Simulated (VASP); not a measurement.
# C21O in VASP: a series of runs

C21O is run at these levels: PBE+D3(BJ); tasks: single point.

All numbers are computed with VASP 6.6.1; they aren't measurements. Logs are shortened: lines on timing, memory, paths and dates and some standing lists are left out, and cuts for length are marked.

**1. The cell of the first run**

The cell holds a slab with vacuum, 22 atoms: a = 4.930 Å, b = 6.611 Å, c = 23.046 Å, α = 90.00°, β = 90.00°, γ = 90.00°.

**2. Single point, PBE+D3(BJ)**

Input file INCAR:

```
PREC = Accurate
ENCUT = 520
EDIFF = 1E-6
ISMEAR = 0
SIGMA = 0.05
LREAL = Auto
LASPH = T
NELM = 100
ALGO = Normal
ISIF = 2
LWAVE = F
LCHARG = F
LDIPOL = T
IDIPOL = 3
DIPOL = 0.5 0.5 0.300
GGA = PE
IVDW = 12
NBANDS = 62
```

Input file KPOINTS:

```
Automatic mesh
0
Gamma
  6 4 1
```

Input file POSCAR:

```
C21O
1.0
    4.9298676348      0.0000000000      0.0000000000
    0.0000000000      6.6106466029      0.0000000000
    0.0000000000      0.0000000000     23.0462285946
C O
21 1
Direct
    0.2500000000      0.6298229082      0.1735641901
    0.7500000000      0.6298229082      0.1735641901
    0.0000000000      0.5373434205      0.1893644698
    0.5000000000      0.5373434205      0.1893644698
    0.0000000000      0.3522116844      0.2208793344
    0.5000000000      0.3522116844      0.2208793344
    0.2500000000      0.2597321967      0.2366796141
    0.7500000000      0.2597321967      0.2366796141
    0.2500000000      0.0746004606      0.2681944787
    0.7500000000      0.0746004606      0.2681944787
    0.0000000000      0.9836592811      0.2844332683
    0.5000000000      0.9836592811      0.2844332683
    0.0000000000      0.7989713350      0.3169069768
    0.5000000000      0.7989713350      0.3169069768
    0.2500000000      0.7082723620      0.3324707277
    0.7500000000      0.7082723620      0.3324707277
    0.2500000000      0.5151741001      0.3643514146
    0.7500000000      0.5151741001      0.3643514146
    0.0000000000      0.4319289200      0.3773384682
    0.5000000000      0.4319289200      0.3773384682
    0.0000000000      0.4319289200      0.5660895248
    0.0000000000      0.4319289200      0.5161898202
```

Potentials or basis: VASP PAW PBE potentials, release 64 (C, O).

Launch:

```bash
$ cat potpaw_PBE.64/C/POTCAR potpaw_PBE.64/O/POTCAR > POTCAR
$ mpirun -np 1 vasp_std > vasp.out
```

OUTCAR:

```text
PREC = Accurate
   ENCUT = 520
   EDIFF = 1E-6
   ISMEAR = 0
   LREAL = Auto
   LASPH = T
   NELM = 100
   ISIF = 2
   GGA = PE
   IVDW = 12
 IVDW          = 12

 ion  position               nearest neighbor table
   1  0.250  0.630  0.174-   3 1.42   4 1.42
   2  0.750  0.630  0.174-   3 1.42   4 1.42
   3  0.000  0.537  0.189-   5 1.42   2 1.42   1 1.42
   4  0.500  0.537  0.189-   6 1.42   2 1.42   1 1.42
   5  0.000  0.352  0.221-   3 1.42   7 1.42   8 1.42
   6  0.500  0.352  0.221-   4 1.42   7 1.42   8 1.42
   7  0.250  0.260  0.237-   9 1.42   6 1.42   5 1.42
   8  0.750  0.260  0.237-  10 1.42   6 1.42   5 1.42
[... 8 lines left out ...]
  17  0.250  0.515  0.364-  19 1.38  20 1.38  15 1.47
  18  0.750  0.515  0.364-  19 1.38  20 1.38  16 1.47
  19  0.000  0.432  0.377-  17 1.38  18 1.38
  20  0.500  0.432  0.377-  17 1.38  18 1.38
  21  0.000  0.432  0.566-  22 1.15
  22  0.000  0.432  0.516-  21 1.15

  LATTYP: Found a simple orthorhombic cell.
 ALAT       =     4.9298676348
 B/A-ratio  =     1.3409379506
 C/A-ratio  =     4.6748169123

  Lattice vectors:

 A1 = (   4.9298676348,   0.0000000000,   0.0000000000)
 A2 = (   0.0000000000,   6.6106466029,   0.0000000000)
 A3 = (   0.0000000000,   0.0000000000,  23.0462285946)

Analysis of symmetry for initial positions (statically):
=====================================================================
 Subroutine PRICEL returns:
 Original cell was already a primitive cell.

 Routine SETGRP: Setting up the symmetry group for a
 simple orthorhombic supercell.

 Subroutine GETGRP returns: Found  2 space group operations
 (whereof  2 operations were pure point group operations)
 out of a pool of  8 trial point group operations.

The static configuration has the point symmetry C_1h.

Analysis of symmetry for dynamics (positions and initial velocities):
=====================================================================
 Subroutine PRICEL returns:
 Original cell was already a primitive cell.

 Routine SETGRP: Setting up the symmetry group for a
 simple orthorhombic supercell.

 Subroutine GETGRP returns: Found  2 space group operations
 (whereof  2 operations were pure point group operations)
 out of a pool of  8 trial point group operations.

The dynamic configuration has the point symmetry C_1h.

 Subroutine INISYM returns: Found  2 space group operations
 (whereof  2 operations are pure point group operations),
 and found     1 'primitive' translations

----------------------------------------------------------------------------------------

                                     Primitive cell

  volume of cell :     751.0677

  direct lattice vectors                    reciprocal lattice vectors
     4.929867635  0.000000000  0.000000000     0.202845203  0.000000000  0.000000000
     0.000000000  6.610646603  0.000000000     0.000000000  0.151271133  0.000000000
     0.000000000  0.000000000 23.046228595     0.000000000  0.000000000  0.043391048

  length of vectors
     4.929867635  6.610646603 23.046228595     0.202845203  0.151271133  0.043391048

  position of ions in fractional coordinates (direct lattice)
     0.250000000  0.629822908  0.173564190
     0.750000000  0.629822908  0.173564190
     0.000000000  0.537343421  0.189364470
     0.500000000  0.537343421  0.189364470
     0.000000000  0.352211684  0.220879334
     0.500000000  0.352211684  0.220879334
[... 14 lines left out ...]
     0.000000000  0.431928920  0.566089525
     0.000000000  0.431928920  0.516189820

  ion indices of the primitive-cell ions
   primitive index   ion index
                 1           1
                 2           2
                 3           3
                 4           4
                 5           5
                 6           6
[... 14 lines left out ...]
                21          21
                22          22

----------------------------------------------------------------------------------------

 KPOINTS: Automatic mesh

Automatic generation of k-mesh.
 Grid dimensions read from file:
 generate k-points for:    6    4    1

 Generating k-lattice:

  Cartesian coordinates                     Fractional coordinates (reciprocal lattice)
     0.033807534  0.000000000  0.000000000     0.166666667  0.000000000  0.000000000
     0.000000000  0.037817783  0.000000000     0.000000000  0.250000000  0.000000000
     0.000000000  0.000000000  0.043391048     0.000000000  0.000000000  1.000000000

  Length of vectors
     0.033807534  0.037817783  0.043391048

  Shift w.r.t. Gamma in fractional coordinates (k-lattice)
     0.000000000  0.000000000  0.000000000

 Subroutine IBZKPT returns following result:
 ===========================================

 Found     12 irreducible k-points:

 Following reciprocal coordinates:
            Coordinates               Weight
  0.000000  0.000000  0.000000      1.000000
  0.166667  0.000000  0.000000      2.000000
  0.333333  0.000000  0.000000      2.000000
  0.500000  0.000000  0.000000      1.000000
  0.000000  0.250000  0.000000      2.000000
  0.166667  0.250000  0.000000      4.000000
  0.333333  0.250000  0.000000      4.000000
  0.500000  0.250000  0.000000      2.000000
  0.000000  0.500000  0.000000      1.000000
  0.166667  0.500000  0.000000      2.000000
  0.333333  0.500000  0.000000      2.000000
  0.500000  0.500000  0.000000      1.000000
   k-points           NKPTS =     12   k-points in BZ     NKDIM =     12   number of bands    NBANDS=     62
   number of dos      NEDOS =    301   number of ions     NIONS =     22
   total plane-waves  NPLWV = 360000
   dimension x,y,z NGX =    40 NGY =   50 NGZ =  180
   dimension x,y,z NGXF=    80 NGYF=  100 NGZF=  360
   ions per type =              21   1
   NGX,Y,Z   is equivalent  to a cutoff of  13.49, 12.57, 12.98 a.u.
   NGXF,Y,Z  is equivalent  to a cutoff of  26.98, 25.15, 25.97 a.u.
 SYSTEM =  unknown system
   PREC   = accura    normal or accurate (medium, high low for compatibility)
   ISTART =      0    job   : 0-new  1-cont  2-samecut
   ICHARG =      2    charge: 1-file 2-atom 10-const
   ISPIN  =      1    spin polarized calculation?
   LNONCOLLINEAR =      F non collinear calculations
   LSORBIT =      F    spin-orbit coupling
   LASPH  =      T    aspherical Exc in radial PAW
   ENCUT  =  520.0 eV  38.22 Ry    6.18 a.u.   9.17 12.29 42.85*2*pi/ulx,y,z
   NELM   =    100;   NELMIN=  2; NELMDL= -5     # of ELM steps
   EDIFF  = 0.1E-05   stopping-criterion for ELM
   LREAL  =      T    real-space projection
   EDIFFG = 0.1E-04   stopping-criterion for IOM
   NSW    =      0    number of steps for IOM
   IBRION =     -1    ionic relax: 0-MD 1-quasi-New 2-CG
   NFREE  =      0    steps in history (QN), initial steepest desc. (CG)
   ISIF   =      2    stress and relaxation
   ISYM   =      2    0-nonsym 1-usesym 2-fastsym
   POTIM  = 0.5000    time-step for ionic-motion
   TEBEG  =    0.0;   TEEND  =   0.0 temperature during run
   PSTRESS=    0.0 pullay stress
   NELECT =      90.0000    total number of electrons
   NUPDOWN=      -1.0000    fix difference up-down
   EMIN   =  10.00;   EMAX   =-10.00  energy-range for DOS
   EFERMI =   0.00;   METHOD = LEGACY
   ISMEAR =     0;   SIGMA  =   0.05  broadening in eV -4-tet -1-fermi 0-gaus
   EFERMI_NEDOS =   21; number of points for ismear=-14 and -15
   IALGO  =     38    algorithm
   IMIX   =      4    mixing-type and parameters
     AMIX     =   0.40;   BMIX     =  1.00
     AMIX_MAG =   1.60;   BMIX_MAG =  1.00
  volume/ion in A,a.u.               =      34.14       230.38
  Fermi-wavevector in a.u.,A,eV,Ry     =   0.807104  1.525205  8.863057  0.651416
  Thomas-Fermi vector in A             =   1.915661
   LORBIT       =      0    0 simple, 1 ext, 2 COOP (PROOUT), +10 PAW based schemes
   GGA     = PE    functional components
   LHFCALC =     F    Hartree Fock is set to
   AEXX    =    0.0000 exact exchange contribution
   IVDW    =    12    specifies the selected vdW correction
   LEPSILON=     F    determine dielectric tensor
   LRPA    =     F    only Hartree local field effects (RPA)
 non-spin polarized calculation
 Gauss-broadening in eV      SIGMA  =   0.05
  energy-cutoff  :      520.00
  volume of cell :      751.07
 maximum number of plane-waves:     20276
 NGX is ok and might be reduce to    40

 dipolmoment           0.000000      0.000000      0.039235 electrons x Angstroem

 number of electron      90.0000009 magnetization

 dipolmoment           0.000000      0.000000     -0.058450 electrons x Angstroem

 Free energy of the ion-electron system (eV)
  ---------------------------------------------------
  ext. energy  EPLUGINS =         0.00000000
  ---------------------------------------------------
  free energy    TOTEN  =      -186.08018800 eV

  energy without entropy =     -186.05924059  energy(sigma->0) =     -186.06971430

 E-fermi :  -3.0306     XC(G=0):  -3.6045

 val. band max:       -3.0328470590   @ k =   0.0000   0.2500   0.0000
 cond. band min:      -3.0201733636   @ k =   0.3333   0.0000   0.0000
 fundamental gap:      0.0126736953
 Fermi energy:        -3.0305831783

 k-point     1 :       0.0000    0.0000    0.0000
  band No.  band energies     occupation
      1     -26.9592      2.00000
      2     -22.0512      2.00000
      3     -21.3134      2.00000
      4     -20.2818      2.00000
      5     -18.9662      2.00000
      6     -17.7942      2.00000
[... 49 lines left out ...]
     56       1.4405      0.00000
     57       1.9632      0.00000

 k-point     2 :       0.1667    0.0000    0.0000
  band No.  band energies     occupation
      1     -26.9591      2.00000
      2     -21.9283      2.00000
      3     -21.1925      2.00000
      4     -20.1630      2.00000
      5     -19.0425      2.00000
      6     -18.8513      2.00000
[... 49 lines left out ...]
     56       1.6106      0.00000
     57       1.9138      0.00000
[... 538 lines left out ...]
     56       2.4360      0.00000
     57       3.0472      0.00000

 k-point    12 :       0.5000    0.5000    0.0000
  band No.  band energies     occupation
      1     -26.9586      2.00000
      2     -20.8696      2.00000
      3     -20.8694      2.00000
      4     -20.3487      2.00000
      5     -20.3478      2.00000
      6     -19.2602      2.00000
[... 49 lines left out ...]
     56       3.1723      0.00000
     57       3.2523      0.00000
 [bands above 57 left out]

------------------------ aborting loop because EDIFF is reached ----------------------------------------

 vacuum level on the upper side and lower side of the slab       (xc-potential included)        -0.218         0.068

 Edisp (eV)   -2.17769

 E8    (eV) :    -0.6485

  FORCE on cell =-STRESS in cart. coord.  units (eV):
  Direction    XX          YY          ZZ          XY          YZ          ZX
  --------------------------------------------------------------------------------------
  -------------------------------------------------------------------------------------
  Total       3.53145     0.02534    -0.66307     0.00000    -0.43669     0.00000
  in kB       7.53330     0.05406    -1.41446     0.00000    -0.93155     0.00000
  external pressure =        2.06 kB  Pullay stress =        0.00 kB

 VOLUME and BASIS-vectors are now :
 -----------------------------------------------------------------------------
  energy-cutoff  :      520.00
  volume of cell :      751.07
      direct lattice vectors                 reciprocal lattice vectors
     4.929867635  0.000000000  0.000000000     0.202845203  0.000000000  0.000000000
     0.000000000  6.610646603  0.000000000     0.000000000  0.151271133  0.000000000
     0.000000000  0.000000000 23.046228595     0.000000000  0.000000000  0.043391048

 POSITION                                       TOTAL-FORCE (eV/Angst)
 -----------------------------------------------------------------------------------
      1.23247      4.16354      4.00000         0.000880     -1.686929      1.100146
      3.69740      4.16354      4.00000        -0.000880     -1.686929      1.100146
      0.00000      3.55219      4.36414         0.000000      2.634846     -1.642230
      2.46493      3.55219      4.36414         0.000000      2.633434     -1.641121
      0.00000      2.32835      5.09044         0.000000     -1.094441      0.621328
      2.46493      2.32835      5.09044         0.000000     -1.095034      0.620698
[... 14 lines left out ...]
      0.00000      2.85533     13.04623         0.000000     -0.003426     -0.738854
      0.00000      2.85533     11.89623         0.000000      0.016420      0.754270
 -----------------------------------------------------------------------------------
    total drift:                               -0.000000     -0.028467      0.000288

  FREE ENERGIE OF THE ION-ELECTRON SYSTEM (eV)
  ---------------------------------------------------
  free  energy   TOTEN  =      -188.2578753299 eV

  energy  without entropy=     -188.2369279205  energy(sigma->0) =     -188.24740163

 vacuum level on the upper side and lower side of the slab         2.334         2.648
```

It took 21 min on 1 thread of Intel Xeon Platinum 8488C (Sapphire Rapids), shared host; peak memory 0.84 GiB.

Results:

```yaml
Free_energy: -188.2579 eV
Largest_force: 3.105 eV/Å
Band_gap_on_the_k_mesh: zero (bands 45 and 46 overlap by 0.12 eV)
Dispersion_energy_per_atom: -0.099 eV
```

Forces on the atoms (eV/Å):
```
C    0.001 -1.687  1.100
C   -0.001 -1.687  1.100
C    0.000  2.635 -1.642
C    0.000  2.633 -1.641
C    0.000 -1.094  0.621
C    0.000 -1.095  0.621
C    0.000  0.359 -0.316
C    0.000  0.359 -0.316
C    0.000 -0.241  0.249
C    0.000 -0.241  0.249
C    0.000  0.113 -0.061
C    0.000  0.112 -0.066
C    0.000 -0.107  0.067
C    0.000 -0.115  0.068
C   -0.009  0.098 -0.065
C    0.009  0.098 -0.065
C    0.003 -0.237  0.125
C   -0.003 -0.237  0.125
C    0.000  0.182 -0.140
C    0.000  0.142 -0.028
C    0.000 -0.003 -0.739
O    0.000  0.016  0.754
```

Levels at points of the mesh, in eV from the Fermi level:
```tsv
k point	band 42	band 43	band 44	band 45	band 46	band 47	band 48	band 49
(0.00, 0.00, 0.00)	-1.95	-0.54	-0.33	0.03	0.17	0.40	0.83	2.27
(0.50, 0.00, 0.00)	-1.11	-1.11	-0.15	-0.14	-0.04	-0.04	2.18	2.18
(0.00, 0.50, 0.00)	-1.74	-0.54	-0.33	0.03	0.18	0.51	0.96	2.18
(0.50, 0.50, 0.00)	-1.29	-1.29	-0.14	-0.14	-0.04	-0.03	2.24	2.24
```

(Part 1 of 2 ends here.)
